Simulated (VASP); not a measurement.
Runs of VASP 6.6.1 on GaSb. The structure is that of space group I-4m2 (No. 119), or close to it. The cells are those of the table. 

| cell | further INCAR settings | gap on the mesh (eV) | pressure (GPa) |
| --- | --- | --- | --- |
| a = 4.412 Å, angles 98.0, 98.0, 136.2°, 2 atoms | ALGO = Fast; EDIFF = 1e-06; NBANDS = 16 | none | -4.9 |
| a = 4.420 Å, angles 97.9, 97.9, 136.6°, 2 atoms | ALGO = Fast; EDIFF = 1e-06; NBANDS = 16 | none | -4.9 |
| a = 4.410 Å, angles 97.6, 97.6, 137.2°, 2 atoms | ALGO = Fast; EDIFF = 1e-07; NBANDS = 16 | none | -4.5 |
| a = 4.352 Å, angles 98.9, 98.9, 133.8°, 2 atoms | ALGO = Fast; EDIFF = 1e-06; NBANDS = 16 | none | -4.5 |
| a = 4.294 Å, angles 99.8, 99.8, 131.3°, 2 atoms | ALGO = Fast; EDIFF = 1e-06; NBANDS = 16 | none | (a) |
| a = 4.369 Å, angles 98.3, 98.3, 135.3°, 2 atoms | ALGO = Fast; EDIFF = 1e-06; NBANDS = 16 | none | -4.4 |

Alike in all rows: task single point; level PBE; potentials or basis VASP PAW PBE potentials, release 64 (Ga_d, Sb); no spin polarisation; k mesh 16 × 16 × 16; cutoff (eV) 520; smearing gaussian 0.15 eV.

Question: Fill in the values left out.

Answer: (a) -3.7.

Caveats: the cell stands under tension; spin-orbit coupling is left out, which moves the levels of the heavy elements.

A k mesh can miss the band edges, and the runs leave out spin-orbit coupling on Ga, Sb.

A gap of «none» marks levels without a gap at the run's occupations.

Timing: 6 timed runs behind this (PBE single point; inputs of 2 atoms) needed 3 to 11 min of wall time each (median 5.9 min), on one MPI rank of virtual AMD Turin. Launch command: `mpirun -np 1 vasp_std > vasp.out`. The hosts were shared with other jobs, which can slow a run.
